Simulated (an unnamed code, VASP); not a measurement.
## One calculation of Ta2N, two programs

Contents of INCAR:

```
SYSTEM = Ta2N
PREC = Accurate
ENCUT = 700
EDIFF = 1E-6
ISMEAR = 0
SIGMA = 0.15
LREAL = .FALSE.
LASPH = .TRUE.
NELM = 120
ALGO = Normal
ISIF = 2
LWAVE = .FALSE.
LCHARG = .FALSE.
GGA = PS
NBANDS = 22
GGA_COMPAT = .FALSE.
```

File KPOINTS:

```
Automatic mesh
0
G
  18 18 10
  0 0 0
```

Contents of POSCAR:

```
Ta2N
1.0
    3.0366929685      0.0000000000      0.0000000000
   -1.5183464843      2.6298532542      0.0000000000
    0.0000000000      0.0000000000      4.7587940514
Ta N
2 1
Direct
    0.6666666667      0.3333333333      0.7463700642
    0.3333333333      0.6666666667      0.2536299358
    0.0000000000      0.0000000000      0.0000000000
```

Input for the unnamed code:

```yaml
crystal:
  lattice:
    - [3.0366929685, 0.0, 0.0]
    - [-1.5183464843, 2.6298532542, 0.0]
    - [0.0, 0.0, 4.7587940514]
  atoms:
    - { symbol: Ta, position: [0.6666666667, 0.3333333333, 0.7463700642] }
    - { symbol: Ta, position: [0.3333333333, 0.6666666667, 0.2536299358] }
    - { symbol: "N", position: [0.0, 0.0, 0.0] }
basis:
  ecutwfc: 520.0
kpoints:
  mp_grid: { grid: [18, 18, 10] }
hamiltonian:
  xc: pbesol
  pseudopotentials: { kind: paw, paw: { folder: soft_1 } }
scf:
  occupations: { method: gaussian, width: 0.15 }
output:
  forces: true
  stress: true
  eigenvalues: true
```

Alike in both runs: task single point; functional PBEsol; k mesh 18 × 18 × 10; occupations gaussian, width 0.15 eV; no spin polarisation.

|  | VASP | unnamed code |
| --- | --- | --- |
| version | VASP 6.6.1 | unnamed code |
| potentials or method | VASP PAW PBE potentials, release 64 (Ta_sv_GW, N) | scalar-relativistic, plane waves, PAW |
| plane-wave cutoff (eV) | 700 | 520 |
| valence electrons in the cell | 31 | 31 |

|  | VASP | unnamed code | unnamed code less VASP |
| --- | --- | --- | --- |
| gap on the k mesh at the Fermi level (eV) | none | none | - |
| pressure (GPa) | 13.6 | 13.5 | -0.04 |
| traceless stress, the component that is largest in VASP (GPa) | -0.02 | 0.08 | +0.102 |
| rms of the force components (eV/Å) | 0.169 | 0.147 | -0.0216 |

VASP's potentials were made for PBE, not for PBEsol, and the unnamed code warns of the same on its side. Atom by atom the forces differ by 0.022 eV/Å (rms over components). A gap of «none» marks a metal or a gap that the smearing closes.

Spin-orbit coupling is off throughout.

Time and hardware:

|  | unnamed code | VASP |
| --- | --- | --- |
| wall time | 4.3 s | not given |
| run on | 2 threads | 1 core |
| processor | Intel Xeon 6975P-C (Granite Rapids) | Intel Xeon Platinum 8259CL (Skylake/Cascade Lake) |
| launch command | `dft run input.yaml --threads 2 --pin off --max-ram 4096MiB --backend cpu --events-out ev --progress --plain --runs-dir out` | `mpirun -np 1 vasp_std > vasp.out` |

Each time is that of a single run on a shared host, so it is rough. A run may also have computed things that aren't shown. The unnamed code was a development build.
